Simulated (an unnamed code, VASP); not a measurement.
# One calculation of Mg, two programs

```xyz
1
Lattice="-1.7728 1.7728 1.7728 1.7728 -1.7728 1.7728 1.7728 1.7728 -1.7728" Properties=species:S:1:pos:R:3 pbc="T T T"
Mg    0.0000    0.0000    0.0000
```

Alike in both runs: functional r2SCAN; k mesh 11 × 11 × 11; occupations gaussian, width 0.1 eV; no spin polarisation.

```csv
,VASP,unnamed code
version,VASP 6.6.1,unnamed code
potentials or method,"VASP PAW PBE potentials, release 64 (Mg)",unnamed-code PAW
plane-wave cutoff (eV),520,500
valence electrons in the cell,2,10
task,single point,density of states
```

VASP gave:

```
gap on the k mesh at the Fermi level (eV) : none
pressure (GPa)                            : 0.1
```

Task: What did the unnamed code give for the same quantities?

Result: gap on the k mesh at the Fermi level (eV): none; pressure (GPa): 0.4.

VASP's potentials were made for PBE, not for r2SCAN. A gap of «none» marks a metal or a gap that the smearing closes. The functional is the same, so the differences come from potentials, cutoffs and numerics. VASP's potentials hold 2 valence electrons a cell and the unnamed code's 10, so a difference there can come from the potentials and not from the codes.

How long it took:

|  | VASP | unnamed code |
| --- | --- | --- |
| wall time | not given | 2.1 s |
| run on | 1 core | 1 thread |
| processor | Intel Xeon Platinum 8259CL (Skylake/Cascade Lake) | Intel Xeon Platinum 8581C (Emerald Rapids) |
| launch command | `mpirun -np 1 vasp_std > vasp.out` | `dft run input.yaml --threads 1 --pin off --max-ram 2560MiB --backend cpu --events-out ev --progress --plain --runs-dir out` |

Each run was timed once on a host shared with other jobs, which can slow it. A run may also have computed things that aren't shown. The unnamed code was a development build. These times show the scale of the cost.
